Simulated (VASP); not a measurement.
A run of VASP 6.6.1:

File INCAR:

```
  PREC = Accurate
  ENCUT = 500
  EDIFF = 1E-7
  ISMEAR = 0
  SIGMA = 0.1
  LREAL = False
  LASPH = True
  NELM = 200
  ALGO = Normal
  ISIF = 4
  LWAVE = False
  LCHARG = False
  GGA = PE
  IBRION = 2
  NSW = 50
  EDIFFG = -0.01
  GGA_COMPAT = False
  NELMIN = 4
  LMAXMIX = 6
```

File KPOINTS:

```
regular mesh
0
Gamma
  6 6 6
```

File POSCAR:

```
SmTa3Cl2
1.0
    4.7777324892      0.0000000000      0.0000000000
   -2.3888662446      4.1376377081      0.0000000000
    0.0000000000      0.0000000000      6.4508467974
Sm Ta Cl
1 3 2
Direct
    0.6666666667      0.3333333333      0.9533968498
    0.0000000000      0.0000000000      0.5736008834
    0.3333333333      0.6666666667      0.4605063763
    0.6666666667      0.3333333333      0.4834048242
    0.0000000000      0.0000000000      0.9463585569
    0.3333333333      0.6666666667      0.0827325096
```

Potentials or basis: VASP PAW PBE potentials, release 64 (Sm_3, Ta_pv, Cl), 4f in core.

The run is started by

```bash
$ cat potpaw_PBE.64/Sm_3/POTCAR potpaw_PBE.64/Ta_pv/POTCAR potpaw_PBE.64/Cl/POTCAR > POTCAR
$ mpirun -np 1 vasp_std > vasp.out
```

Hardware: 1 thread of Intel(R) Xeon(R) Platinum 8488C (Sapphire Rapids), on a shared host.

Problem. How long does it take, and how much memory?

Solution. Run time: 12 min on 1 thread of Intel(R) Xeon(R) Platinum 8488C (Sapphire Rapids) (shared host), peak memory 0.33 GiB. Counts: scf iterations 118, k points 34, ion steps 14.
